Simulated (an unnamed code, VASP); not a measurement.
**One calculation of Si2Mo, two programs**

Contents of INCAR:

```
  PREC = Accurate
  ENCUT = 520
  EDIFF = 1E-7
  ISMEAR = 0
  SIGMA = 0.15
  LREAL = F
  LASPH = T
  NELM = 100
  ALGO = Fast
  ISIF = 2
  LWAVE = F
  LCHARG = F
  GGA = PE
  NBANDS = 56
```

KPOINTS

```
Automatic mesh
0
Gamma
  14 14 3
```

Contents of POSCAR:

```
Si2Mo
1.0
   -3.2168473663      0.0000000000      0.0000000000
    0.0000000000     -3.2168473663      0.0000000000
    0.0000000000      0.0000000000     15.4460400265
Si Mo
8 4
Direct
    0.5000000000      0.5000000000      0.2128549698
    1.0000000000      1.0000000000      0.9774218102
    0.5000000000      0.5000000000      0.7225661968
    1.0000000000      1.0000000000      0.4677105833
    0.5000000000      0.5000000000      0.3809586096
    1.0000000000      1.0000000000      0.1261029961
    0.5000000000      0.5000000000      0.8906698365
    1.0000000000      1.0000000000      0.6358142230
    0.0000000000      0.0000000000      0.2969067897
    0.5000000000      0.5000000000      0.0420511762
    0.0000000000      0.0000000000      0.8066180166
    0.5000000000      0.5000000000      0.5517624032
```

Input for the unnamed code:

```yaml
crystal:
  lattice:
    - [-3.2168473663, 0.0, 0.0]
    - [0.0, -3.2168473663, 0.0]
    - [0.0, 0.0, 15.4460400265]
  atoms:
    - { symbol: Si, position: [0.5, 0.5, 0.2128549698] }
    - { symbol: Si, position: [1.0, 1.0, 0.9774218102] }
    - { symbol: Si, position: [0.5, 0.5, 0.7225661968] }
    - { symbol: Si, position: [1.0, 1.0, 0.4677105833] }
    - { symbol: Si, position: [0.5, 0.5, 0.3809586096] }
    - { symbol: Si, position: [1.0, 1.0, 0.1261029961] }
    - { symbol: Si, position: [0.5, 0.5, 0.8906698365] }
    - { symbol: Si, position: [1.0, 1.0, 0.635814223] }
    - { symbol: Mo, position: [0.0, 0.0, 0.2969067897] }
    - { symbol: Mo, position: [0.5, 0.5, 0.0420511762] }
    - { symbol: Mo, position: [0.0, 0.0, 0.8066180166] }
    - { symbol: Mo, position: [0.5, 0.5, 0.5517624032] }
basis:
  ecutwfc: 420
kpoints:
  mp_grid: { grid: [14, 14, 3] }
hamiltonian:
  xc: pbe
scf:
  occupations: { method: gaussian, width: 0.15 }
output:
  forces: true
  stress: true
  eigenvalues: true
```

Alike in both runs: task single point; functional PBE; k mesh 14 × 14 × 3; occupations gaussian, width 0.15 eV; no spin polarisation.

```csv
,VASP,unnamed code
version,VASP 6.6.1,unnamed code
potentials or method,"VASP PAW PBE potentials, release 64 (Si, Mo_sv)","scalar-relativistic, plane waves, PAW"
plane-wave cutoff (eV),520,420
valence electrons in the cell,88,88
```

|  | VASP | unnamed code | unnamed code less VASP |
| --- | --- | --- | --- |
| gap on the k mesh at the Fermi level (eV) | none | none | - |
| pressure (GPa) | 6.8 | 6.6 | -0.16 |
| traceless stress, the component that is largest in VASP (GPa) | 7.57 | 7.60 | +0.032 |
| rms of the force components (eV/Å) | 1.159 | 1.159 | 0.0000 |

Atom by atom the forces differ by 0.003 eV/Å (rms over components). A gap of «none» marks a metal or a gap that the smearing closes. With one functional, cell and mesh, what is left measures potentials, basis and numerics.

How long it took:

|  | unnamed code | VASP |
| --- | --- | --- |
| wall time | 19 s | not given |
| run on | 2 threads | 1 core |
| processor | virtual AMD Turin (Zen 5) | virtual AMD Turin |
| launch command | `dft run input.yaml --threads 2 --pin off --max-ram 5120MiB --backend cpu --events-out ev --progress --plain --runs-dir out` | `mpirun -np 1 vasp_std > vasp.out` |

Each time is that of a single run on a shared host, so it is rough. A time includes anything else that the run computed. The unnamed code was a development build. These times show the scale of the cost.
